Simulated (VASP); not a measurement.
Here is a VASP 6.6.1 calculation.

The input INCAR:

```
SYSTEM = InP
PREC = Accurate
ENCUT = 500
EDIFF = 1E-6
ISMEAR = 0
SIGMA = 0.01
LREAL = .False.
LASPH = .True.
NELM = 200
ALGO = Normal
ISIF = 2
LWAVE = .False.
LCHARG = .False.
MAGMOM = 0 0 0 0 0 0
LORBIT = 11
LSORBIT = .True.
GGA_COMPAT = .False.
LORBMOM = .True.
GGA = PE
NBANDS = 30
```

The input KPOINTS:

```
regular mesh
0
Gamma
  7 7 7
  0 0 0
```

POSCAR

```
InP
1.0
    0.0000000000      2.9519760000      2.9519760000
    2.9519760000      0.0000000000      2.9519760000
    2.9519760000      2.9519760000      0.0000000000
In P
1 1
Direct
    0.0000000000      0.0000000000      0.0000000000
    0.2500000000      0.2500000000      0.2500000000
```

Potentials or basis: VASP PAW PBE potentials, release 64 (In_d, P).

Run with:

```sh
$ cat potpaw_PBE.64/In_d/POTCAR potpaw_PBE.64/P/POTCAR > POTCAR
$ mpirun -np 1 vasp_ncl > vasp.out
```

Problem. Predict the net moment.

Solution. 0.00 μB per cell.

Problem. Estimate the pressure.

Solution. 1.7 GPa.

Moments on the atoms (μB; x, y, z):
```
In  0.00 0.00 0.00
P   0.00 0.00 0.00
```

Time and hardware: the PBE single point with spin-orbit coupling behind this (2 atoms in its input) needed 90 s of wall time on one MPI rank of Intel Xeon 8481C. The host was shared with other jobs, which can slow a run.
